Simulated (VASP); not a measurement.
# Al7N (Cmm2) in VASP: single point with PBE

Aim: the single point of Al7N with PBE.

All numbers are computed with VASP 6.6.1; they aren't measurements. Logs are shortened: lines on timing, memory, paths and dates and some standing lists are left out, and cuts for length are marked.

### 1 The cell of the first run

The structure is orthorhombic, space group Cmm2 (No. 35). Conventional cell: a = 5.434 Å, b = 10.632 Å, c = 4.880 Å, α = 90.00°, β = 90.00°, γ = 90.00°. Within 3.6 Å of Al (site symmetry 2) lie 8 Al at 2.71 to 2.99 Å and 2 N at 3.52 Å. Within 3.0 Å of Al (site symmetry 1) lie 1 N at 2.05 Å and 7 Al at 2.61 to 2.98 Å. Al (site symmetry mm2) has 1 N at 1.96 Å within 2.6 Å. N (site symmetry mm2) has 5 Al at 1.96 to 2.05 Å within 2.6 Å.

The cell was generated, and may not be a known phase.

### 2 Single point, PBE

File INCAR:

```
ALGO = Normal ; EDIFF = 1E-6
ENCUT = 600 ; GGA = PE
GGA_COMPAT = F ; ISIF = 2
ISMEAR = 0 ; LASPH = T
LCHARG = F ; LREAL = F
LWAVE = F ; NBANDS = 23
NELM = 120 ; PREC = Accurate
SIGMA = 0.2
```

File KPOINTS:

```
k-points
0
Gamma
  4 4 3
```

File POSCAR:

```
Al7N
1.0
    2.7167972854     -5.3159991023      0.0000000000
    2.7167972854      5.3159991023      0.0000000000
    0.0000000000      0.0000000000      4.8796653060
Al N
7 1
Direct
    0.0000000000      0.5000000000      0.3882731427
    0.5000000000      0.0000000000      0.3882731427
    0.8656291202      0.6154990426      0.9042011817
    0.1343708798      0.3845009574      0.9042011817
    0.3845009574      0.1343708798      0.9042011817
    0.6154990426      0.8656291202      0.9042011817
    0.0000000000      0.0000000000      0.3680175734
    0.0000000000      0.0000000000      0.7689745943
```

Potentials or basis: VASP PAW PBE potentials, release 64 (Al, N).

Launch:

```console
> cat potpaw_PBE.64/Al/POTCAR potpaw_PBE.64/N/POTCAR > POTCAR
> mpirun -np 1 vasp_std > vasp.out
```

OUTCAR:

```text
EDIFF = 1E-6
   ENCUT = 600
   GGA = PE
   ISIF = 2
   ISMEAR = 0
   LASPH = T
   LREAL = F
   NELM = 120
   PREC = Accurate

 ion  position               nearest neighbor table
   1  0.000  0.500  0.388-   3 2.71   4 2.71   2 2.72   2 2.72   3 2.85   4 2.85   7 2.99   7 2.99

   2  0.500  0.000  0.388-   5 2.71   6 2.71   1 2.72   1 2.72   5 2.85   6 2.85   7 2.99   7 2.99

   3  0.866  0.615  0.904-   8 2.05   5 2.61   4 2.66   6 2.66   1 2.71   5 2.82   1 2.85   7 2.98
                             7 3.26
   4  0.134  0.385  0.904-   8 2.05   6 2.61   3 2.66   5 2.66   1 2.71   6 2.82   1 2.85   7 2.98
                             7 3.26
   5  0.385  0.134  0.904-   8 2.05   3 2.61   6 2.66   4 2.66   2 2.71   3 2.82   2 2.85   7 2.98
                             7 3.26
   6  0.615  0.866  0.904-   8 2.05   4 2.61   5 2.66   3 2.66   2 2.71   4 2.82   2 2.85   7 2.98
                             7 3.26
   7  0.000  0.000  0.368-   8 1.96   4 2.98   5 2.98   6 2.98   3 2.98   2 2.99   1 2.99   1 2.99
                             2 2.99   4 3.26   5 3.26   6 3.26   3 3.26
   8  0.000  0.000  0.769-   7 1.96   4 2.05   5 2.05   6 2.05   3 2.05

  LATTYP: Found a base centered orthorhombic cell.
 ALAT       =     5.4335945708
 B/A-ratio  =     1.9567154056
 C/A-ratio  =     0.8980547301

  Lattice vectors:

 A1 = (   2.7167972854,  -5.3159991023,   0.0000000000)
 A2 = (   2.7167972854,   5.3159991023,   0.0000000000)
 A3 = (   0.0000000000,   0.0000000000,   4.8796653060)

Analysis of symmetry for initial positions (statically):
=====================================================================
 Subroutine PRICEL returns:
 Original cell was already a primitive cell.

 Routine SETGRP: Setting up the symmetry group for a
 base centered orthorhombic supercell.

 Subroutine GETGRP returns: Found  4 space group operations
 (whereof  4 operations were pure point group operations)
 out of a pool of  8 trial point group operations.

The static configuration has the point symmetry C_2v.

Analysis of symmetry for dynamics (positions and initial velocities):
=====================================================================
 Subroutine PRICEL returns:
 Original cell was already a primitive cell.

 Routine SETGRP: Setting up the symmetry group for a
 base centered orthorhombic supercell.

 Subroutine GETGRP returns: Found  4 space group operations
 (whereof  4 operations were pure point group operations)
 out of a pool of  8 trial point group operations.

The dynamic configuration has the point symmetry C_2v.

 Subroutine INISYM returns: Found  4 space group operations
 (whereof  4 operations are pure point group operations),
 and found     1 'primitive' translations

----------------------------------------------------------------------------------------

                                     Primitive cell

  volume of cell :     140.9491

  direct lattice vectors                    reciprocal lattice vectors
     2.716797285 -5.315999102  0.000000000     0.184040231 -0.094055697  0.000000000
     2.716797285  5.315999102  0.000000000     0.184040231  0.094055697  0.000000000
     0.000000000  0.000000000  4.879665306     0.000000000  0.000000000  0.204932088

  length of vectors
     5.969994468  5.969994468  4.879665306     0.206681593  0.206681593  0.204932088

  position of ions in fractional coordinates (direct lattice)
     1.000000000  0.500000000  0.388273143
     0.500000000  1.000000000  0.388273143
     0.865629120  0.615499043  0.904201182
     0.134370880  0.384500957  0.904201182
     0.384500957  0.134370880  0.904201182
     0.615499043  0.865629120  0.904201182
     0.000000000  0.000000000  0.368017573
     0.000000000  0.000000000  0.768974594

  ion indices of the primitive-cell ions
   primitive index   ion index
                 1           1
                 2           2
                 3           3
                 4           4
                 5           5
                 6           6
                 7           7
                 8           8

----------------------------------------------------------------------------------------

 KPOINTS: k-points

Automatic generation of k-mesh.
 Grid dimensions read from file:
 generate k-points for:    4    4    3

 Generating k-lattice:

  Cartesian coordinates                     Fractional coordinates (reciprocal lattice)
     0.046010058 -0.023513924  0.000000000     0.250000000 -0.000000000  0.000000000
     0.046010058  0.023513924  0.000000000    -0.000000000  0.250000000  0.000000000
     0.000000000  0.000000000  0.068310696     0.000000000  0.000000000  0.333333333

  Length of vectors
     0.051670398  0.051670398  0.068310696

  Shift w.r.t. Gamma in fractional coordinates (k-lattice)
     0.000000000  0.000000000  0.000000000

 Subroutine IBZKPT returns following result:
 ===========================================

 Found     14 irreducible k-points:

 Following reciprocal coordinates:
            Coordinates               Weight
  0.000000  0.000000  0.000000      1.000000
  0.250000  0.000000  0.000000      4.000000
  0.500000  0.000000  0.000000      2.000000
  0.250000  0.250000  0.000000      2.000000
  0.500000  0.250000  0.000000      4.000000
 -0.250000  0.250000  0.000000      2.000000
  0.500000  0.500000  0.000000      1.000000
  0.000000  0.000000  0.333333      2.000000
  0.250000  0.000000  0.333333      8.000000
  0.500000  0.000000  0.333333      4.000000
  0.250000  0.250000  0.333333      4.000000
  0.500000  0.250000  0.333333      8.000000
 -0.250000  0.250000  0.333333      4.000000
  0.500000  0.500000  0.333333      2.000000
   k-points           NKPTS =     14   k-points in BZ     NKDIM =     14   number of bands    NBANDS=     23
   number of dos      NEDOS =    301   number of ions     NIONS =      8
   total plane-waves  NPLWV =  92160
   dimension x,y,z NGX =    48 NGY =   48 NGZ =   40
   dimension x,y,z NGXF=    96 NGYF=   96 NGZF=   80
   ions per type =               7   1
   NGX,Y,Z   is equivalent  to a cutoff of  13.37, 13.37, 13.63 a.u.
   NGXF,Y,Z  is equivalent  to a cutoff of  26.73, 26.73, 27.26 a.u.
 SYSTEM =  unknown system
   PREC   = accura    normal or accurate (medium, high low for compatibility)
   ISTART =      0    job   : 0-new  1-cont  2-samecut
   ICHARG =      2    charge: 1-file 2-atom 10-const
   ISPIN  =      1    spin polarized calculation?
   LNONCOLLINEAR =      F non collinear calculations
   LSORBIT =      F    spin-orbit coupling
   LASPH  =      T    aspherical Exc in radial PAW
   ENCUT  =  600.0 eV  44.10 Ry    6.64 a.u.  11.92 11.92  9.75*2*pi/ulx,y,z
   NELM   =    120;   NELMIN=  2; NELMDL= -5     # of ELM steps
   EDIFF  = 0.1E-05   stopping-criterion for ELM
   LREAL  =      F    real-space projection
   EDIFFG = 0.1E-04   stopping-criterion for IOM
   NSW    =      0    number of steps for IOM
   IBRION =     -1    ionic relax: 0-MD 1-quasi-New 2-CG
   NFREE  =      0    steps in history (QN), initial steepest desc. (CG)
   ISIF   =      2    stress and relaxation
   ISYM   =      2    0-nonsym 1-usesym 2-fastsym
   POTIM  = 0.5000    time-step for ionic-motion
   TEBEG  =    0.0;   TEEND  =   0.0 temperature during run
   PSTRESS=    0.0 pullay stress
   NELECT =      26.0000    total number of electrons
   NUPDOWN=      -1.0000    fix difference up-down
   EMIN   =  10.00;   EMAX   =-10.00  energy-range for DOS
   EFERMI =   0.00;   METHOD = LEGACY
   ISMEAR =     0;   SIGMA  =   0.20  broadening in eV -4-tet -1-fermi 0-gaus
   EFERMI_NEDOS =   21; number of points for ismear=-14 and -15
   IALGO  =     38    algorithm
   IMIX   =      4    mixing-type and parameters
     AMIX     =   0.40;   BMIX     =  1.00
     AMIX_MAG =   1.60;   BMIX_MAG =  1.00
  volume/ion in A,a.u.               =      17.62       118.90
  Fermi-wavevector in a.u.,A,eV,Ry     =   0.931920  1.761073 11.816314  0.868475
  Thomas-Fermi vector in A             =   2.058464
   LORBIT       =      0    0 simple, 1 ext, 2 COOP (PROOUT), +10 PAW based schemes
   GGA     = PE    functional components
   LHFCALC =     F    Hartree Fock is set to
   AEXX    =    0.0000 exact exchange contribution
   IVDW    =     0    specifies the selected vdW correction
   LEPSILON=     F    determine dielectric tensor
   LRPA    =     F    only Hartree local field effects (RPA)
 non-spin polarized calculation
 Gauss-broadening in eV      SIGMA  =   0.20
  energy-cutoff  :      600.00
  volume of cell :      140.95
 maximum number of plane-waves:      4721
   NGX = 23   NGY = 23   NGZ = 19

 number of electron      26.0000000 magnetization

 Free energy of the ion-electron system (eV)
  ---------------------------------------------------
  ext. energy  EPLUGINS =         0.00000000
  ---------------------------------------------------
  free energy    TOTEN  =       -33.75495972 eV

  energy without entropy =      -33.70889413  energy(sigma->0) =      -33.73192693

 E-fermi :   6.3622     XC(G=0):  -9.6209

 val. band max:        6.2639092113   @ k =   0.5000   0.5000   0.0000
 cond. band min:       6.3830911643   @ k =   0.2500   0.2500   0.3333
 fundamental gap:      0.1191819530
 Fermi energy:         6.3622282348

 k-point     1 :       0.0000    0.0000    0.0000
  band No.  band energies     occupation
      1      -9.9158      2.00000
      2      -2.7187      2.00000
      3      -0.6732      2.00000
      4      -0.4969      2.00000
      5      -0.0420      2.00000
      6       1.7172      2.00000
[... 15 lines left out ...]
     22      10.4380      0.00000
     23      10.9366      0.00000

 k-point     2 :       0.2500    0.0000    0.0000
  band No.  band energies     occupation
      1      -9.8968      2.00000
      2      -2.6339      2.00000
      3      -0.8283      2.00000
      4      -0.8142      2.00000
      5       0.0513      2.00000
      6       0.8415      2.00000
[... 15 lines left out ...]
     22      11.0652      0.00000
     23      11.3779      0.00000
[... 284 lines left out ...]
     22      11.3522      0.00000
     23      11.8519      0.00000

 k-point    14 :       0.5000    0.5000    0.3333
  band No.  band energies     occupation
      1      -9.8418      2.00000
      2      -2.4387      2.00000
      3      -1.3728      2.00000
      4      -0.6152      2.00000
      5      -0.3346      2.00000
      6       1.1129      2.00000
[... 15 lines left out ...]
     22      10.9620      0.00000
     23      11.5024      0.00000

------------------------ aborting loop because EDIFF is reached ----------------------------------------

  FORCE on cell =-STRESS in cart. coord.  units (eV):
  Direction    XX          YY          ZZ          XY          YZ          ZX
  --------------------------------------------------------------------------------------
  -------------------------------------------------------------------------------------
  Total        0.0147614      0.1480796     -0.3067793      0.0000000      0.0000000      0.0000000
  in kB        0.1677934      1.6832307     -3.4871812      0.0000000      0.0000000      0.0000000
  external PRESSURE =      -0.5453857 kB  Pullay stress =       0.0000000 kB

 VOLUME and BASIS-vectors are now :
 -----------------------------------------------------------------------------
  energy-cutoff  :      600.00
  volume of cell :      140.95
      direct lattice vectors                 reciprocal lattice vectors
     2.716797285 -5.315999102  0.000000000     0.184040231 -0.094055697  0.000000000
     2.716797285  5.315999102  0.000000000     0.184040231  0.094055697  0.000000000
     0.000000000  0.000000000  4.879665306     0.000000000  0.000000000  0.204932088

 POSITION                                       TOTAL-FORCE (eV/Angst)
 -----------------------------------------------------------------------------------
      1.35840      2.65800      1.89464        -0.000000      0.000000      0.014077
      1.35840     -2.65800      1.89464        -0.000000      0.000000      0.014077
      4.02392     -1.32969      4.41220         0.000485      0.031372     -0.014860
      1.40967      1.32969      4.41220        -0.000485     -0.031372     -0.014860
      1.40967     -1.32969      4.41220        -0.000485      0.031372     -0.014860
      4.02392      1.32969      4.41220         0.000485     -0.031372     -0.014860
      0.00000      0.00000      1.79580        -0.000000      0.000000      0.061990
      0.00000      0.00000      3.75234        -0.000000      0.000000     -0.030703
 -----------------------------------------------------------------------------------
    total drift:                               -0.000000      0.000000      0.000267

  FREE ENERGIE OF THE ION-ELECTRON SYSTEM (eV)
  ---------------------------------------------------
  free  energy   TOTEN  =       -33.7549597238 eV

  energy  without entropy=      -33.7088941343  energy(sigma->0) =      -33.73192693
```

It took 53 s on 1 thread of Intel Xeon 8481C, shared host; peak memory 0.29 GiB.

Results:

* Free energy: -33.7550 eV
* Pressure: -0.1 GPa
* Largest force: 0.062 eV/Å
* Band gap on the k mesh: zero (bands 13 and 14 overlap by 1.62 eV)

Forces in eV/Å, atoms in the order of the input:
```
Al   0.000  0.000  0.014
Al   0.000  0.000  0.014
Al   0.000  0.031 -0.015
Al   0.000 -0.031 -0.015
Al   0.000  0.031 -0.015
Al   0.000 -0.031 -0.015
Al   0.000  0.000  0.062
N    0.000  0.000 -0.031
```

Caveat: the k points lie up to 0.43 Å⁻¹ apart, too coarse for converged energies and pressures of a metal.

The gap in the log of VASP goes by the Fermi energy; the results here count the filled bands.